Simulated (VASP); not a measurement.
A run of VASP 6.6.1 is set up as follows.

INCAR

```
SYSTEM = Pr2F
PREC     = Accurate       ! precision mode
ENCUT    = 600            ! plane-wave cutoff, eV
EDIFF    = 1E-6           ! SCF threshold, eV
ISMEAR   = 0              ! smearing method
SIGMA    = 0.1            ! smearing width, eV
LREAL    = .FALSE.        ! projectors in reciprocal space
LASPH    = .TRUE.         ! aspherical terms in the spheres
NELM     = 200            ! most SCF steps
ALGO     = Normal         ! electronic algorithm
ISIF     = 2              ! what is computed and relaxed
LWAVE    = .FALSE.        ! write WAVECAR
LCHARG   = .TRUE.         ! write CHGCAR
GGA      = PE             ! functional
LELF     = .TRUE.         ! ELF
LVHAR    = .TRUE.       
NBANDS   = 22             ! bands
GGA_COMPAT= .FALSE.      
LMAXMIX  = 6              ! l up to which the mixer works
```

The input KPOINTS:

```
regular mesh
0
G
  6 6 4
  0 0 0
```

Contents of POSCAR:

```
Pr2F
1.0
    3.6351673634     -0.0000000031      0.0000000000
   -1.8175836790      3.1481472853      0.0000000000
    0.0000000000      0.0000000000      8.0813030556
Pr F
2 1
Direct
    0.0000000000      0.0000000000      0.7829958248
    0.0000000000      0.0000000000      0.2170041752
    0.0000000000      0.0000000000      0.5000000000
```

Potentials or basis: VASP PAW PBE potentials, release 64 (Pr_3, F), 4f in core.

Launch:

```console
$ cat potpaw_PBE.64/Pr_3/POTCAR potpaw_PBE.64/F/POTCAR > POTCAR
$ mpirun -np 1 vasp_std > vasp.out
```

Estimate the largest force.

0.010 eV/Å.

Estimate the pressure.

-0.1 GPa.

Estimate the band gap on the k mesh.

zero (an odd number of electrons rules out a gap without spin polarisation).

Forces in eV/Å, atoms in the order of the input:
```
Pr   0.000  0.000  0.010
Pr   0.000  0.000 -0.010
F    0.000  0.000  0.000
```

Caveat: spin-orbit coupling is left out, which moves the levels of the heavy elements; the 4f electrons are frozen in the core, so they carry no moment and show no levels; the run has no spin polarisation. Spin polarisation is off, so any magnetic state and its effect on volume and gap are missing.

Run time: the PBE single point behind this (3 atoms in its input) took 50 s (wall time) on one MPI rank of Intel Xeon Platinum 8488C (Sapphire Rapids). The host was shared with other jobs, which can slow a run.
